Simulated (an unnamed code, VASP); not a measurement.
Two plane-wave programs on Zr

```
Zr
1.0
     2.83167    0.00000    0.00000
     0.00000    2.83167    0.00000
     0.00000    0.00000    2.83167
Zr
1
Direct
  0.00000 0.00000 0.00000
```

Alike in both runs: task single point; functional LDA; k mesh 13 × 13 × 13; occupations fermi-dirac, width 0.1 eV; no spin polarisation.

|  | VASP | unnamed code |
| --- | --- | --- |
| version | VASP 6.6.1 | unnamed code |
| potentials or method | VASP PAW LDA potentials, release 64 (Zr_sv), cutoff 520 eV | plane waves (420 eV) with PAW, scalar-relativistic |
| valence electrons in the cell | 12 | 12 |

```csv
,VASP,unnamed code,unnamed code less VASP
pressure (GPa),0.8,0.7,-0.10
```

LDA's correlation is that of Perdew and Zunger in VASP and of Perdew and Wang (1992) in the unnamed code.

How long it took:

|  | VASP | unnamed code |
| --- | --- | --- |
| wall time | not given | 0.71 s |
| run on | 1 core | 2 threads |
| processor | AMD EPYC 7R13 (Zen 3) | Arm Neoverse V1 |
| launch command | `mpirun -np 1 vasp_std > vasp.out` | not recorded |

Each time is that of a single run on a shared host, so it is rough. A time includes anything else that the run computed. The unnamed code was a development build. These times show the scale of the cost.
